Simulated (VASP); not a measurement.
Input of a VASP 6.6.1 run:

POSCAR

```
Cd2TeO
1.0
    3.9815462436      0.0000000000      0.0000000000
    0.0000000000      3.9815462436      0.0000000000
    0.0000000000      0.0000000000      5.3991006686
O Cd Te
1 2 1
Direct
    0.0000000000      0.0000000000      0.0000000000
    0.0000000000      0.0000000000      0.5000000000
    0.5000000000      0.5000000000      0.0000000000
    0.5000000000      0.5000000000      0.5000000000
```

Contents of INCAR.step1:

```
SYSTEM = Cd2TeO
  PREC = Accurate
  ENCUT = 660
  ISMEAR = -1
  SIGMA = 0.02
  LREAL = .FALSE.
  LASPH = .TRUE.
  NELM = 120
  NBANDS = 26
  GGA = PE
  ALGO = Normal
  EDIFF = 1E-5
  LWAVE = .TRUE.
  LCHARG = .FALSE.
  GGA_COMPAT = .FALSE.
```

File INCAR.step2:

```
SYSTEM = Cd2TeO
  PREC = Accurate
  ENCUT = 660
  EDIFF = 1E-6
  ISMEAR = -1
  SIGMA = 0.02
  LREAL = .FALSE.
  LASPH = .TRUE.
  NELM = 120
  ALGO = Normal
  ISIF = 2
  LWAVE = .FALSE.
  LCHARG = .TRUE.
  METAGGA = R2SCAN
  LMIXTAU = .TRUE.
  LELF = .TRUE.
  LVHAR = .TRUE.
  NBANDS = 26
  ISTART = 1
  GGA_COMPAT = .FALSE.
```

Contents of KPOINTS:

```
Automatic mesh
0
G
  6 6 4
  0 0 0
```

Potentials or basis: VASP PAW PBE potentials, release 64 (O, Cd, Te).

Launch:

```sh
$ cat potpaw_PBE.64/O/POTCAR potpaw_PBE.64/Cd/POTCAR potpaw_PBE.64/Te/POTCAR > POTCAR
$ cp INCAR.step1 INCAR
$ mpirun -np 1 vasp_std > vasp.out
$ cp INCAR.step2 INCAR
$ mpirun -np 1 vasp_std > vasp.out
```

Problem. What does it give for the pressure?

Solution. 0.3 GPa.

Problem. What does it give for the band gap on the k mesh?

Solution. Zero (bands 18 and 19 overlap by 1.14 eV).

Stress tensor (GPa, compression positive):
```
0.31 0.00 0.00
0.00 0.31 0.00
0.00 0.00 0.42
```

Caveat: the PAW data sets were made with another functional, which shifts forces and pressure a little; spin-orbit coupling is left out, which moves the levels of the heavy elements.

Cost: the r2SCAN single point behind this (4 atoms in its input) took 3.3 min of wall time on one MPI rank of Intel Xeon (Emerald Rapids). The host was shared with other jobs, which can slow a run.
